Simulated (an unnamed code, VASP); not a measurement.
Two plane-wave programs on ReS

```
CELL_PARAMETERS angstrom
0.00000 2.59204 2.59204
2.59204 0.00000 2.59204
5.18409 5.18409 0.00000
ATOMIC_POSITIONS crystal
Re 0.00000 0.00000 0.00000
Re 0.00000 0.00000 0.50000
S 0.25000 0.25000 0.12500
S 0.25000 0.25000 0.62500
```

Alike in both runs: task single point; functional PBEsol; k mesh 14 × 14 × 7; occupations gaussian, width 0.1 eV; collinear spin.

```csv
,VASP,unnamed code
version,VASP 6.6.1,unnamed code
potentials or method,"VASP PAW PBE potentials, release 64 (Re, S)","scalar-relativistic, plane waves, PAW"
plane-wave cutoff (eV),520,420
valence electrons in the cell,26,42
```

```csv
,VASP,unnamed code,unnamed code less VASP
gap on the k mesh at the Fermi level (eV),none,none,-
pressure (GPa),2.0,0.0,-1.96
net moment per atom (μB),0.00,0.00,0.000
```

VASP's potentials were made for PBE, not for PBEsol. A gap of «none» marks a metal or a gap that the smearing closes. The functional is the same, so the differences come from potentials, cutoffs and numerics. VASP's potentials hold 26 valence electrons a cell and the unnamed code's 42, so a difference there can come from the potentials and not from the codes. The unnamed code's warnings: seeded moment not kept.

Neither program's run includes spin-orbit coupling.

How long it took:

- unnamed code: 72 s of wall time on 1 thread of an Arm Neoverse V1, started by `dft run input.yaml --threads 1 --pin off --max-ram 2560MiB --backend cpu --events-out ev --progress --plain --runs-dir out`.

Each run was timed once on a host shared with other jobs, which can slow it. A time includes anything else that the run computed. The unnamed code was a development build.
